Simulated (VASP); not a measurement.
# GaN (F-43m) in VASP: notebook

GaN is run at these levels: LDA; tasks: vibrations by perturbation theory.

All numbers are computed with VASP 6.6.1; they aren't measurements. Logs are shortened: lines on timing, memory, paths and dates and some standing lists are left out, and cuts for length are marked.

## (1) The cell of the first run

It takes space group F-43m (No. 216, cubic). The conventional cell has a = 4.455 Å, b = 4.455 Å, c = 4.455 Å, α = 90.00°, β = 90.00°, γ = 90.00°. Within 2.6 Å of Ga (site symmetry -43m) lie 4 N at 1.93 Å. N (site symmetry -43m) has 4 Ga at 1.93 Å within 2.6 Å.

## (2) Vibrations by perturbation theory, LDA

File INCAR:

```
SYSTEM = GaN
PREC = Accurate
ENCUT = 520
EDIFF = 1E-8
ISMEAR = 0
SIGMA = 0.01
LREAL = .FALSE.
LASPH = .TRUE.
NELM = 60
ALGO = Normal
ISIF = 2
LWAVE = .FALSE.
LCHARG = .FALSE.
GGA = CA
IBRION = 8
NSW = 1
LEPSILON = .TRUE.
```

File KPOINTS:

```
Automatic mesh
0
G
  10 10 10
  0 0 0
```

File POSCAR:

```
GaN
1.0
    0.0000000000      2.2277008333      2.2277008333
    2.2277008333      0.0000000000      2.2277008333
    2.2277008333      2.2277008333      0.0000000000
Ga N
1 1
Direct
    0.0000000000      0.0000000000      0.0000000000
    0.7500000000      0.7500000000      0.7500000000
```

Potentials or basis: VASP PAW LDA potentials, release 64 (Ga_d, N).

Launch:

```
> cat potpaw_LDA.64/Ga_d/POTCAR potpaw_LDA.64/N/POTCAR > POTCAR
> mpirun -np 1 vasp_std > vasp.out
```

OUTCAR:

```text
SYSTEM = GaN
   PREC = Accurate
   ENCUT = 520
   EDIFF = 1E-8
   ISMEAR = 0
   LREAL = .FALSE.
   LASPH = .TRUE.
   NELM = 60
   ISIF = 2
   GGA = CA
   IBRION = 8
   NSW = 1
   LEPSILON = .TRUE.

 ion  position               nearest neighbor table
   1  0.000  0.000  0.000-   2 1.93   2 1.93   2 1.93   2 1.93
   2  0.750  0.750  0.750-   1 1.93   1 1.93   1 1.93   1 1.93

  LATTYP: Found a face centered cubic cell.
 ALAT       =     4.4554016666

  Lattice vectors:

 A1 = (   0.0000000000,   2.2277008333,   2.2277008333)
 A2 = (   2.2277008333,   0.0000000000,   2.2277008333)
 A3 = (   2.2277008333,   2.2277008333,   0.0000000000)

Analysis of symmetry for initial positions (statically):
=====================================================================
 Subroutine PRICEL returns:
 Original cell was already a primitive cell.

 Routine SETGRP: Setting up the symmetry group for a
 face centered cubic supercell.

 Subroutine GETGRP returns: Found 24 space group operations
 (whereof 24 operations were pure point group operations)
 out of a pool of 48 trial point group operations.

The static configuration has the point symmetry T_d .

Analysis of symmetry for dynamics (positions and initial velocities):
=====================================================================
 Subroutine PRICEL returns:
 Original cell was already a primitive cell.

 Routine SETGRP: Setting up the symmetry group for a
 face centered cubic supercell.

 Subroutine GETGRP returns: Found 24 space group operations
 (whereof 24 operations were pure point group operations)
 out of a pool of 48 trial point group operations.

The dynamic configuration has the point symmetry T_d .

 Subroutine INISYM returns: Found 24 space group operations
 (whereof 24 operations are pure point group operations),
 and found     1 'primitive' translations

----------------------------------------------------------------------------------------

                                     Primitive cell

  volume of cell :      22.1106

  direct lattice vectors                    reciprocal lattice vectors
     0.000000000  2.227700833  2.227700833    -0.224446655  0.224446655  0.224446655
     2.227700833  0.000000000  2.227700833     0.224446655 -0.224446655  0.224446655
     2.227700833  2.227700833  0.000000000     0.224446655  0.224446655 -0.224446655

  length of vectors
     3.150444731  3.150444731  3.150444731     0.388753010  0.388753010  0.388753010

  position of ions in fractional coordinates (direct lattice)
     0.000000000  0.000000000  0.000000000
     0.750000000  0.750000000  0.750000000

  ion indices of the primitive-cell ions
   primitive index   ion index
                 1           1
                 2           2

----------------------------------------------------------------------------------------

 KPOINTS: Automatic mesh

Automatic generation of k-mesh.
 Grid dimensions read from file:
 generate k-points for:   10   10   10

 Generating k-lattice:

  Cartesian coordinates                     Fractional coordinates (reciprocal lattice)
[... 531 lines left out ...]

 Free energy of the ion-electron system (eV)
  ---------------------------------------------------
  ---------------------------------------------------
  free energy    TOTEN  =        -0.30599216 eV

  energy without entropy =       -0.30599216

------------------------ aborting loop because EDIFF is reached ----------------------------------------

--------------------------------------- Ionic step        2  -------------------------------------------

------------------------ aborting loop because EDIFF is reached ----------------------------------------

--------------------------------------- Ionic step        3  -------------------------------------------

------------------------ aborting loop because EDIFF is reached ----------------------------------------

 PIEZOELECTRIC TENSOR FIELD DIRECTION 3  (e Angst)
 -----------------------------------------------------------------------------
    -0.00140  1.39827  0.00000           ( -0.00001  0.11001  0.00000)
     1.39827 -0.00140  0.00000           (  0.11001 -0.00001  0.00000)
     0.00000  0.00000  0.00171           (  0.00000  0.00000 -0.00000)

 PIEZOELECTRIC TENSOR FIELD DIRECTION 3  (C/m^2)
 -----------------------------------------------------------------------------
    -0.00101  1.01321  0.00000
     1.01321 -0.00101  0.00000
     0.00000  0.00000  0.00124

--------------------------------------- Ionic step        4  -------------------------------------------

------------------------ aborting loop because EDIFF is reached ----------------------------------------

[... ionic steps 5 to 6 ...]

--------------------------------------- Ionic step        7  -------------------------------------------

 Free energy of the ion-electron system (eV)
  ---------------------------------------------------
  ---------------------------------------------------
  free energy    TOTEN  =        -0.22947731 eV

  energy without entropy =       -0.22947731

------------------------ aborting loop because EDIFF is reached ----------------------------------------

 INTERNAL STRAIN TENSOR  FOR ION    2  DIRECTION 1   (eV/Angst):
 -----------------------------------------------------------------------------
     0.00030  0.00000  0.00000
     0.00000 -0.00399  9.39660
     0.00000  9.39660 -0.00399

 MACROSCOPIC STATIC DIELECTRIC TENSOR (including local field effects in DFT)
 ------------------------------------------------------
           5.756590     0.000000    -0.000000
           0.000000     5.756590    -0.000000
           0.000000    -0.000000     5.756590
 ------------------------------------------------------

 PIEZOELECTRIC TENSOR (including local field effects)  for field in x, y, z        (e  Angst)
          XX          YY          ZZ          XY          YZ          ZX
  --------------------------------------------------------------------------------
  x     0.00000     0.00000     0.00000     0.00000     1.39989     0.00000
  y     0.00000    -0.00000     0.00000     0.00000     0.00000     1.39989
  z    -0.00000    -0.00000     0.00000     1.39989     0.00000     0.00000

 PIEZOELECTRIC TENSOR (including local field effects)  for field in x, y, z        (C/m^2)
          XX          YY          ZZ          XY          YZ          ZX
  --------------------------------------------------------------------------------
  x     0.00000     0.00000     0.00000     0.00000     1.01439     0.00000
  y     0.00000    -0.00000     0.00000     0.00000     0.00000     1.01439
  z    -0.00000    -0.00000     0.00000     1.01439     0.00000     0.00000

 BORN EFFECTIVE CHARGES (including local field effects) (in |e|, cummulative output)
 ---------------------------------------------------------------------------------
 ion    1
    1     2.62611     0.00000    -0.00000
    2    -0.00000     2.62611     0.00000
    3    -0.00000    -0.00000     2.62611
 ion    2
    1    -2.62611     0.00000     0.00000
    2     0.00000    -2.62611    -0.00000
    3     0.00000     0.00000    -2.62611

 INTERNAL STRAIN TENSOR FOR ION    2 for displacements in x,y,z  (eV/Angst):
          X           Y           Z          XY          YZ          ZX
  --------------------------------------------------------------------------------
  x     0.00000     0.00000     0.00000     0.00000     9.39660     0.00000
  y     0.00000    -0.00000     0.00000     0.00000     0.00000     9.39660
  z     0.00000     0.00000     0.00000     9.39660     0.00000     0.00000

 SECOND DERIVATIVES (NOT SYMMETRIZED)
 ------------------------------------
               1X          1Y          1Z          2X          2Y          2Z
  1X   -13.364577    0.000000    0.000000   13.364577    0.000000    0.000000
  1Y     0.000000  -13.364577    0.000000    0.000000   13.364577    0.000000
  1Z     0.000000    0.000000  -13.364577    0.000000    0.000000   13.364577
  2X    13.331603    0.000000    0.000000  -13.331603    0.000000    0.000000
  2Y     0.000000   13.331603    0.000000    0.000000  -13.331603    0.000000
  2Z     0.000000    0.000000   13.331603    0.000000    0.000000  -13.331603

 Eigenvectors and eigenvalues of the dynamical matrix
 ----------------------------------------------------

   1 f  =   16.720112 THz   105.055560 2PiTHz  557.722892 cm-1    69.148794 meV
             X         Y         Z           dx          dy          dz
      0.000000  0.000000  0.000000    -0.409356    0.000000   -0.000000
      3.341551  3.341551  3.341551     0.912375   -0.000000   -0.000000
[... 21 lines left out ...]
   6 f/i=    0.007713 THz     0.048464 2PiTHz    0.257289 cm-1     0.031900 meV
             X         Y         Z           dx          dy          dz
      0.000000  0.000000  0.000000     0.107360    0.720751    0.549016
      3.341551  3.341551  3.341551     0.048170    0.323380    0.246328

--------------------------------------------------------------------------------------------------------

 MACROSCOPIC STATIC DIELECTRIC TENSOR IONIC CONTRIBUTION
 ------------------------------------------------------
           4.228361     0.000000     0.000000
           0.000000     4.228361     0.000000
           0.000000     0.000000     4.228361
 ------------------------------------------------------

 ELASTIC MODULI CONTR FROM IONIC RELAXATION (kBar)
 Direction    XX          YY          ZZ          XY          YZ          ZX
 --------------------------------------------------------------------------------
 XX          -0.0000      0.0000     -0.0000      0.0000      0.0000     -0.0000
 YY           0.0000     -0.0000     -0.0000     -0.0000     -0.0000     -0.0000
 ZZ          -0.0000     -0.0000     -0.0000      0.0000      0.0000     -0.0000
 XY           0.0000     -0.0000      0.0000   -447.3394     -0.0000     -0.0000
 YZ           0.0000     -0.0000      0.0000     -0.0000   -447.3394     -0.0000
 ZX          -0.0000     -0.0000     -0.0000     -0.0000     -0.0000   -447.3394
 --------------------------------------------------------------------------------

 PIEZOELECTRIC TENSOR IONIC CONTR  for field in x, y, z        (C/m^2)
          XX          YY          ZZ          XY          YZ          ZX
  --------------------------------------------------------------------------------
  x     0.00000    -0.00000     0.00000    -0.00000    -1.29413    -0.00000
  y    -0.00000    -0.00000    -0.00000    -0.00000    -0.00000    -1.29413
  z     0.00000    -0.00000     0.00000    -1.29413    -0.00000    -0.00000
```

It took 4.1 min on 1 thread of Intel Xeon Platinum 8259CL at 2.50GHz (Skylake/Cascade Lake), shared host; peak memory 0.23 GiB.

What came out:

```
Electronic dielectric tensor (diagonal)                 : 5.76
Born charges (mean of the diagonal)                     : Ga +2.63; N -2.63 e
Highest phonon frequency at Γ, LO-TO splitting left out : 558 cm⁻¹
```

Phonon frequencies in cm⁻¹ (negative: imaginary):
| q point | frequencies |
| --- | --- |
| (0.000, 0.000, 0.000) | 0 0 0 558 558 558 |

Electronic dielectric tensor:
```
5.76 0.00 0.00
0.00 5.76 0.00
0.00 0.00 5.76
```

Born effective charge tensors (e):
atom 1, Ga
```
2.63 0.00 0.00
0.00 2.63 0.00
0.00 0.00 2.63
```
atom 2, N
```
-2.63  0.00  0.00
 0.00 -2.63  0.00
 0.00  0.00 -2.63
```

Caveat: the cell stands under pressure or tension, which shifts response properties.

## (3) Vibrations by perturbation theory, LDA (11.28 Å³/atom)

This run uses another cell than the first one, of 11.28 Å³/atom.

File INCAR:

```
SYSTEM = GaN
PREC = Accurate ; ENCUT = 520
EDIFF = 1E-8 ; ISMEAR = 0
SIGMA = 0.01 ; LREAL = .FALSE.
LASPH = .TRUE. ; NELM = 60
ALGO = Normal ; ISIF = 2
LWAVE = .FALSE. ; LCHARG = .TRUE.
GGA = CA ; NBANDS = 16
IBRION = 8 ; NSW = 1
LEPSILON = .TRUE.
```

KPOINTS is that of step 2.

File POSCAR:

```
GaN
1.0
    0.0000000000      2.2424542489      2.2424542489
    2.2424542489      0.0000000000      2.2424542489
    2.2424542489      2.2424542489      0.0000000000
Ga N
1 1
Direct
    0.0000000000      0.0000000000      0.0000000000
    0.7500000000      0.7500000000      0.7500000000
```

Potentials or basis: VASP PAW LDA potentials, release 64 (Ga_d, N).

Launch:

```
> cat potpaw_LDA.64/Ga_d/POTCAR potpaw_LDA.64/N/POTCAR > POTCAR
> mpirun -np 1 vasp_std > vasp.out
```

OUTCAR:

```text
SYSTEM = GaN
   PREC = Accurate
   ENCUT = 520
   EDIFF = 1E-8
   ISMEAR = 0
   LREAL = .FALSE.
   LASPH = .TRUE.
   NELM = 60
   ISIF = 2
   GGA = CA
   IBRION = 8
   NSW = 1
   LEPSILON = .TRUE.

 ion  position               nearest neighbor table
   1  0.000  0.000  0.000-   2 1.94   2 1.94   2 1.94   2 1.94
   2  0.750  0.750  0.750-   1 1.94   1 1.94   1 1.94   1 1.94

  LATTYP: Found a face centered cubic cell.
[... 785 lines left out ...]
      3.363681  3.363681  3.363681    -0.912247    0.000000   -0.000000
[... 21 lines left out ...]
   6 f/i=    0.012565 THz     0.078946 2PiTHz    0.419112 cm-1     0.051963 meV
             X         Y         Z           dx          dy          dz
      0.000000  0.000000  0.000000    -0.543768    0.673077    0.288925
      3.363681  3.363681  3.363681    -0.244177    0.302243    0.129741

--------------------------------------------------------------------------------------------------------

 MACROSCOPIC STATIC DIELECTRIC TENSOR IONIC CONTRIBUTION
 ------------------------------------------------------
           4.430332     0.000000     0.000000
           0.000000     4.430332     0.000000
           0.000000     0.000000     4.430332
 ------------------------------------------------------

 ELASTIC MODULI CONTR FROM IONIC RELAXATION (kBar)
 Direction    XX          YY          ZZ          XY          YZ          ZX
 --------------------------------------------------------------------------------
 XX           0.0000      0.0000      0.0000      0.0000      0.0000      0.0000
 YY           0.0000      0.0000      0.0000      0.0000      0.0000      0.0000
 ZZ           0.0000      0.0000      0.0000      0.0000      0.0000      0.0000
 XY           0.0000      0.0000      0.0000   -356.3395      0.0000      0.0000
 YZ           0.0000      0.0000      0.0000      0.0000   -356.3395      0.0000
 ZX           0.0000      0.0000      0.0000      0.0000      0.0000   -356.3395
 --------------------------------------------------------------------------------

 PIEZOELECTRIC TENSOR IONIC CONTR  for field in x, y, z        (C/m^2)
          XX          YY          ZZ          XY          YZ          ZX
  --------------------------------------------------------------------------------
  x     0.00000     0.00000     0.00000     0.00000    -1.18229     0.00000
  y     0.00000     0.00000     0.00000     0.00000     0.00000    -1.18229
  z     0.00000     0.00000     0.00000    -1.18229     0.00000     0.00000
```

It took 5.4 min on 1 thread of Intel Xeon Platinum 8259CL at 2.50GHz (Skylake/Cascade Lake), shared host; peak memory 0.26 GiB.

Results:

```yaml
Electronic_dielectric_tensor_diagonal: 5.88
Born_charges_mean_of_the_diagonal: Ga +2.64; N -2.64 e
Highest_phonon_frequency_at_Γ_LO-TO_splitting_left_out: 541 cm⁻¹
```

Phonon frequencies in cm⁻¹ (negative: imaginary):
```csv
q point,frequencies
"(0.000, 0.000, 0.000)",0 0 0 541 541 541
```

Electronic dielectric tensor:
```
5.88 0.00 0.00
0.00 5.88 0.00
0.00 0.00 5.88
```

Born effective charge tensors (e):
atom 1, Ga
```
2.64 0.00 0.00
0.00 2.64 0.00
0.00 0.00 2.64
```
atom 2, N
```
-2.64  0.00  0.00
 0.00 -2.64  0.00
 0.00  0.00 -2.64
```

Caveat: the cell stands under pressure or tension, which shifts response properties.

(Part 1 of 2 ends here.)
